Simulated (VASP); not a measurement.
# Al in VASP: single point with PBEsol

Aim: the single point of Al with PBEsol.

All numbers are computed with VASP 6.6.1; they aren't measurements. Logs are shortened: lines on timing, memory, paths and dates and some standing lists are left out, and cuts for length are marked.

## (1) The cell of the first run

The cell holds a slab with vacuum, 8 atoms: a = 4.181 Å, b = 4.181 Å, c = 28.075 Å, α = 90.00°, β = 90.00°, γ = 90.00°.

## (2) Single point, PBEsol

Contents of INCAR:

```
SYSTEM = Al
  ALGO = Normal
  DIPOL = 0.5 0.5 0.688
  EDIFF = 1E-6
  ENCUT = 400
  GGA = PS
  GGA_COMPAT = .FALSE.
  IDIPOL = 3
  ISIF = 2
  ISMEAR = 1
  LASPH = .TRUE.
  LCHARG = .FALSE.
  LDIPOL = .TRUE.
  LREAL = .FALSE.
  LWAVE = .FALSE.
  NBANDS = 22
  NELM = 120
  NELMDL = -8
  PREC = Accurate
  SIGMA = 0.1
```

Contents of KPOINTS:

```
k-points
0
G
  8 8 1
  0 0 0
```

Contents of POSCAR:

```
Al
1.0
    4.1807189703      0.0000000000      0.0000000000
    0.0000000000      4.1807189703      0.0000000000
    0.0000000000      0.0000000000     28.0751831796
Al
8
Direct
    0.5000000000      0.0000000000      0.5799626732
    0.0000000000      0.5000000000      0.5799626732
    0.0000000000      1.0000000000      0.6522660536
    0.5000000000      0.5000000000      0.6532342507
    0.5000000000      1.0000000000      0.7236546161
    0.0000000000      0.5000000000      0.7236546161
    0.0000000000      1.0000000000      0.7959907299
    0.5000000000      0.5000000000      0.7943438971
```

Potentials or basis: VASP PAW PBE potentials, release 64 (Al).

Launch:

```
$ cat potpaw_PBE.64/Al/POTCAR > POTCAR
$ mpirun -np 1 vasp_std > vasp.out
```

OUTCAR:

```text
SYSTEM = Al
   EDIFF = 1E-6
   ENCUT = 400
   GGA = PS
   ISIF = 2
   ISMEAR = 1
   LASPH = .TRUE.
   LREAL = .FALSE.
   NELM = 120
   NELMDL = -8
   PREC = Accurate

 ion  position               nearest neighbor table
   1  0.500  0.000  0.580-   3 2.91   3 2.91   4 2.93   4 2.93   2 2.96   2 2.96   2 2.96   2 2.96

   2  0.000  0.500  0.580-   3 2.91   3 2.91   4 2.93   4 2.93   1 2.96   1 2.96   1 2.96   1 2.96

   3  0.000  0.000  0.652-   5 2.90   6 2.90   6 2.90   5 2.90   2 2.91   1 2.91   1 2.91   2 2.91
                             4 2.96   4 2.96   4 2.96   4 2.96
   4  0.500  0.500  0.653-   5 2.88   6 2.88   5 2.88   6 2.88   1 2.93   1 2.93   2 2.93   2 2.93
                             3 2.96   3 2.96   3 2.96   3 2.96
   5  0.500  0.000  0.724-   4 2.88   4 2.88   8 2.88   8 2.88   3 2.90   3 2.90   7 2.91   7 2.91
                             6 2.96   6 2.96   6 2.96   6 2.96
   6  0.000  0.500  0.724-   4 2.88   4 2.88   8 2.88   8 2.88   3 2.90   3 2.90   7 2.91   7 2.91
                             5 2.96   5 2.96   5 2.96   5 2.96
   7  0.000  0.000  0.796-   5 2.91   6 2.91   6 2.91   5 2.91   8 2.96   8 2.96   8 2.96   8 2.96

   8  0.500  0.500  0.794-   5 2.88   6 2.88   5 2.88   6 2.88   7 2.96   7 2.96   7 2.96   7 2.96

  LATTYP: Found a simple tetragonal cell.
 ALAT       =     4.1807189703
 C/A-ratio  =     6.7153959353

  Lattice vectors:

 A1 = (   4.1807189703,   0.0000000000,   0.0000000000)
 A2 = (   0.0000000000,   4.1807189703,   0.0000000000)
 A3 = (   0.0000000000,   0.0000000000,  28.0751831796)

Analysis of symmetry for initial positions (statically):
=====================================================================
 Subroutine PRICEL returns:
 Original cell was already a primitive cell.

 Routine SETGRP: Setting up the symmetry group for a
 simple tetragonal supercell.

 Subroutine GETGRP returns: Found  8 space group operations
 (whereof  8 operations were pure point group operations)
 out of a pool of 16 trial point group operations.

The static configuration has the point symmetry C_4v.

Analysis of symmetry for dynamics (positions and initial velocities):
=====================================================================
 Subroutine PRICEL returns:
 Original cell was already a primitive cell.

 Routine SETGRP: Setting up the symmetry group for a
 simple tetragonal supercell.

 Subroutine GETGRP returns: Found  8 space group operations
 (whereof  8 operations were pure point group operations)
 out of a pool of 16 trial point group operations.

The dynamic configuration has the point symmetry C_4v.

 Subroutine INISYM returns: Found  8 space group operations
 (whereof  8 operations are pure point group operations),
 and found     1 'primitive' translations

----------------------------------------------------------------------------------------

                                     Primitive cell

  volume of cell :     490.7096

  direct lattice vectors                    reciprocal lattice vectors
     4.180718970  0.000000000  0.000000000     0.239193308  0.000000000  0.000000000
     0.000000000  4.180718970  0.000000000     0.000000000  0.239193308  0.000000000
     0.000000000  0.000000000 28.075183180     0.000000000  0.000000000  0.035618646

  length of vectors
     4.180718970  4.180718970 28.075183180     0.239193308  0.239193308  0.035618646

  position of ions in fractional coordinates (direct lattice)
     0.500000000  0.000000000  0.579962673
     0.000000000  0.500000000  0.579962673
     0.000000000  0.000000000  0.652266054
     0.500000000  0.500000000  0.653234251
     0.500000000  0.000000000  0.723654616
     0.000000000  0.500000000  0.723654616
     0.000000000  0.000000000  0.795990730
     0.500000000  0.500000000  0.794343897

  ion indices of the primitive-cell ions
   primitive index   ion index
                 1           1
                 2           2
                 3           3
                 4           4
                 5           5
                 6           6
                 7           7
                 8           8

----------------------------------------------------------------------------------------

 KPOINTS: k-points

Automatic generation of k-mesh.
 Grid dimensions read from file:
 generate k-points for:    8    8    1

 Generating k-lattice:

  Cartesian coordinates                     Fractional coordinates (reciprocal lattice)
     0.029899163  0.000000000  0.000000000     0.125000000  0.000000000  0.000000000
     0.000000000  0.029899163  0.000000000     0.000000000  0.125000000  0.000000000
     0.000000000  0.000000000  0.035618646     0.000000000  0.000000000  1.000000000

  Length of vectors
     0.029899163  0.029899163  0.035618646

  Shift w.r.t. Gamma in fractional coordinates (k-lattice)
     0.000000000  0.000000000  0.000000000

 Subroutine IBZKPT returns following result:
 ===========================================

 Found     15 irreducible k-points:

 Following reciprocal coordinates:
            Coordinates               Weight
  0.000000  0.000000  0.000000      1.000000
  0.125000  0.000000  0.000000      4.000000
  0.250000  0.000000  0.000000      4.000000
  0.375000  0.000000  0.000000      4.000000
  0.500000  0.000000  0.000000      2.000000
  0.125000  0.125000  0.000000      4.000000
  0.250000  0.125000  0.000000      8.000000
  0.375000  0.125000  0.000000      8.000000
  0.500000  0.125000  0.000000      4.000000
  0.250000  0.250000  0.000000      4.000000
  0.375000  0.250000  0.000000      8.000000
  0.500000  0.250000  0.000000      4.000000
  0.375000  0.375000  0.000000      4.000000
  0.500000  0.375000  0.000000      4.000000
  0.500000  0.500000  0.000000      1.000000
   k-points           NKPTS =     15   k-points in BZ     NKDIM =     15   number of bands    NBANDS=     22
   number of dos      NEDOS =    301   number of ions     NIONS =      8
   total plane-waves  NPLWV = 150528
   dimension x,y,z NGX =    28 NGY =   28 NGZ =  192
   dimension x,y,z NGXF=    56 NGYF=   56 NGZF=  384
   ions per type =               8
   NGX,Y,Z   is equivalent  to a cutoff of  11.13, 11.13, 11.37 a.u.
   NGXF,Y,Z  is equivalent  to a cutoff of  22.27, 22.27, 22.74 a.u.
 SYSTEM =  Al
   PREC   = accura    normal or accurate (medium, high low for compatibility)
   ISTART =      0    job   : 0-new  1-cont  2-samecut
   ICHARG =      2    charge: 1-file 2-atom 10-const
   ISPIN  =      1    spin polarized calculation?
   LNONCOLLINEAR =      F non collinear calculations
   LSORBIT =      F    spin-orbit coupling
   LASPH  =      T    aspherical Exc in radial PAW
   ENCUT  =  400.0 eV  29.40 Ry    5.42 a.u.   6.82  6.82 45.78*2*pi/ulx,y,z
   NELM   =    120;   NELMIN=  2; NELMDL= -8     # of ELM steps
   EDIFF  = 0.1E-05   stopping-criterion for ELM
   LREAL  =      F    real-space projection
   EDIFFG = 0.1E-04   stopping-criterion for IOM
   NSW    =      0    number of steps for IOM
   IBRION =     -1    ionic relax: 0-MD 1-quasi-New 2-CG
   NFREE  =      0    steps in history (QN), initial steepest desc. (CG)
   ISIF   =      2    stress and relaxation
   ISYM   =      2    0-nonsym 1-usesym 2-fastsym
   POTIM  = 0.5000    time-step for ionic-motion
   TEBEG  =    0.0;   TEEND  =   0.0 temperature during run
   PSTRESS=    0.0 pullay stress
   NELECT =      24.0000    total number of electrons
   NUPDOWN=      -1.0000    fix difference up-down
   EMIN   =  10.00;   EMAX   =-10.00  energy-range for DOS
   EFERMI =   0.00;   METHOD = LEGACY
   ISMEAR =     1;   SIGMA  =   0.10  broadening in eV -4-tet -1-fermi 0-gaus
   EFERMI_NEDOS =   21; number of points for ismear=-14 and -15
   IALGO  =     38    algorithm
   IMIX   =      4    mixing-type and parameters
     AMIX     =   0.40;   BMIX     =  1.00
     AMIX_MAG =   1.60;   BMIX_MAG =  1.00
  volume/ion in A,a.u.               =      61.34       413.93
  Fermi-wavevector in a.u.,A,eV,Ry     =   0.598692  1.131365  4.876771  0.358433
  Thomas-Fermi vector in A             =   1.649893
   LORBIT       =      0    0 simple, 1 ext, 2 COOP (PROOUT), +10 PAW based schemes
   GGA     = PS    functional components
   LHFCALC =     F    Hartree Fock is set to
   AEXX    =    0.0000 exact exchange contribution
   IVDW    =     0    specifies the selected vdW correction
   LEPSILON=     F    determine dielectric tensor
   LRPA    =     F    only Hartree local field effects (RPA)
 non-spin polarized calculation
 Methfessel and Paxton  Order N= 1 SIGMA  =   0.10
  energy-cutoff  :      400.00
  volume of cell :      490.71
 maximum number of plane-waves:      8996
 NGX is ok and might be reduce to    28

 dipolmoment           0.000000      0.000000     -0.003577 electrons x Angstroem

 number of electron      24.0000000 magnetization

 dipolmoment           0.000000      0.000000      0.000760 electrons x Angstroem

 Free energy of the ion-electron system (eV)
  ---------------------------------------------------
  ext. energy  EPLUGINS =         0.00000000
  ---------------------------------------------------
  free energy    TOTEN  =       -30.00832149 eV

  energy without entropy =      -30.00373555  energy(sigma->0) =      -30.00679284

 E-fermi :  -1.0140     XC(G=0):  -3.5789

 val. band max:       -1.0183112434   @ k =   0.5000   0.2500   0.0000
 cond. band min:      -0.9764667955   @ k =   0.0000   0.0000   0.0000
 fundamental gap:      0.0418444479
 Fermi energy:        -1.0140428022

 k-point     1 :       0.0000    0.0000    0.0000
  band No.  band energies     occupation
      1     -11.2373      2.00000
      2      -9.8067      2.00000
      3      -7.6745      2.00000
      4      -4.8662      2.00000
      5      -3.5122      2.00000
      6      -3.5122      2.00000
[... 14 lines left out ...]
     21       2.6917      0.00000
     22       3.4189      0.00000

 k-point     2 :       0.1250    0.0000    0.0000
  band No.  band energies     occupation
      1     -11.1054      2.00000
      2      -9.6759      2.00000
      3      -7.5452      2.00000
      4      -4.9369      2.00000
      5      -4.7372      2.00000
      6      -3.5643      2.00000
[... 14 lines left out ...]
     21       2.6351      0.00000
     22       2.8218      0.00000

 k-point     3 :       0.2500    0.0000    0.0000
  band No.  band energies     occupation
      1     -10.7104      2.00000
      2      -9.2841      2.00000
      3      -7.1579      2.00000
      4      -6.5652      2.00000
      5      -5.1733      2.00000
      6      -4.3536      2.00000
[... 14 lines left out ...]
     21       2.2307      0.00000
     22       2.9108      0.00000

 k-point     4 :       0.3750    0.0000    0.0000
  band No.  band energies     occupation
      1     -10.0544      2.00000
      2      -8.6334      2.00000
      3      -7.9746      2.00000
      4      -6.5704      2.00000
      5      -6.5143      2.00000
      6      -4.4772      2.00000
[... 14 lines left out ...]
     21       2.2401      0.00000
     22       2.8686      0.00000

 k-point     5 :       0.5000    0.0000    0.0000
  band No.  band energies     occupation
      1      -9.1534      2.00000
      2      -9.1283      2.00000
      3      -7.7283      2.00000
      4      -7.7251      2.00000
      5      -5.6212      2.00000
      6      -5.6166      2.00000
[... 192 lines left out ...]
 k-point    13 :       0.3750    0.3750    0.0000
  band No.  band energies     occupation
      1      -8.8811      2.00000
      2      -7.4708      2.00000
      3      -6.8243      2.00000
      4      -6.8132      2.00000
      5      -5.4255      2.00000
      6      -5.4197      2.00000
[... 14 lines left out ...]
     21       3.9524      0.00000
     22       5.0286      0.00000

 k-point    14 :       0.5000    0.3750    0.0000
  band No.  band energies     occupation
      1      -7.9875      2.00000
      2      -7.9621      2.00000
      3      -6.5793      2.00000
      4      -6.5722      2.00000
      5      -5.9262      2.00000
      6      -5.9066      2.00000
[... 14 lines left out ...]
     21       4.1565      0.00000
     22       4.1917      0.00000

 k-point    15 :       0.5000    0.5000    0.0000
  band No.  band energies     occupation
      1      -7.1072      2.00000
      2      -7.0690      2.00000
      3      -7.0690      2.00000
      4      -7.0544      2.00000
      5      -5.6800      2.00000
      6      -5.6800      2.00000
[... 14 lines left out ...]
     21       4.9492      0.00000
     22       4.9699      0.00000

------------------------ aborting loop because EDIFF is reached ----------------------------------------

 vacuum level on the upper side and lower side of the slab       (xc-potential included)        -0.137        -0.143

  FORCE on cell =-STRESS in cart. coord.  units (eV):
  Direction    XX          YY          ZZ          XY          YZ          ZX
  --------------------------------------------------------------------------------------
  -------------------------------------------------------------------------------------
  Total       -8.8625546     -8.8625546     -0.5066389      0.0000000      0.0000000      0.0000000
  in kB      -28.9364305    -28.9364305     -1.6541868      0.0000000      0.0000000      0.0000000
  external PRESSURE =     -19.8423493 kB  Pullay stress =       0.0000000 kB

 VOLUME and BASIS-vectors are now :
 -----------------------------------------------------------------------------
  energy-cutoff  :      400.00
  volume of cell :      490.71
      direct lattice vectors                 reciprocal lattice vectors
     4.180718970  0.000000000  0.000000000     0.239193308  0.000000000  0.000000000
     0.000000000  4.180718970  0.000000000     0.000000000  0.239193308  0.000000000
     0.000000000  0.000000000 28.075183180     0.000000000  0.000000000  0.035618646

 POSITION                                       TOTAL-FORCE (eV/Angst)
 -----------------------------------------------------------------------------------
      2.09036      0.00000     16.28256         0.000000      0.000000      0.073841
      0.00000      2.09036     16.28256         0.000000      0.000000      0.073841
      0.00000      0.00000     18.31249         0.000000      0.000000      0.018513
      2.09036      2.09036     18.33967         0.000000     -0.000000     -0.071223
      2.09036      0.00000     20.31674        -0.000000     -0.000000     -0.049790
      0.00000      2.09036     20.31674         0.000000      0.000000     -0.049790
      0.00000      0.00000     22.34759         0.000000      0.000000     -0.054986
      2.09036      2.09036     22.30135         0.000000      0.000000      0.059594
 -----------------------------------------------------------------------------------
    total drift:                               -0.000000     -0.000000     -0.000005

  FREE ENERGIE OF THE ION-ELECTRON SYSTEM (eV)
  ---------------------------------------------------
  free  energy   TOTEN  =       -30.0083214873 eV

  energy  without entropy=      -30.0037355531  energy(sigma->0) =      -30.00679284

 vacuum level on the upper side and lower side of the slab         3.276         3.269
```

It took 5.1 min on 1 thread of Intel Xeon 8481C, shared host; peak memory 0.39 GiB.

Results:

```yaml
Free_energy: -30.0083 eV
Largest_force: 0.074 eV/Å
Band_gap_on_the_k_mesh: zero (bands 12 and 13 overlap by 1.13 eV)
```

Forces on the atoms (eV/Å):
```
Al   0.000  0.000  0.074
Al   0.000  0.000  0.074
Al   0.000  0.000  0.019
Al   0.000  0.000 -0.071
Al   0.000  0.000 -0.050
Al   0.000  0.000 -0.050
Al   0.000  0.000 -0.055
Al   0.000  0.000  0.060
```

Levels at points of the mesh, in eV from the Fermi level:
| k point | band 9 | band 10 | band 11 | band 12 | band 13 | band 14 | band 15 | band 16 |
| --- | --- | --- | --- | --- | --- | --- | --- | --- |
| (0.00, 0.00, 0.00) | -1.39 | -1.16 | -1.16 | 0.04 | 0.06 | 0.84 | 0.84 | 1.84 |
| (0.50, 0.00, 0.00) | -0.56 | -0.52 | 0.35 | 0.38 | 0.64 | 0.65 | 0.79 | 0.80 |
| (0.50, 0.50, 0.00) | -2.59 | -2.59 | -2.58 | -2.57 | 0.18 | 0.19 | 0.19 | 0.19 |

Caveat: the PAW data sets were made with another functional, which shifts forces and pressure a little.

The gap in the log of VASP goes by the Fermi energy; the results here count the filled bands.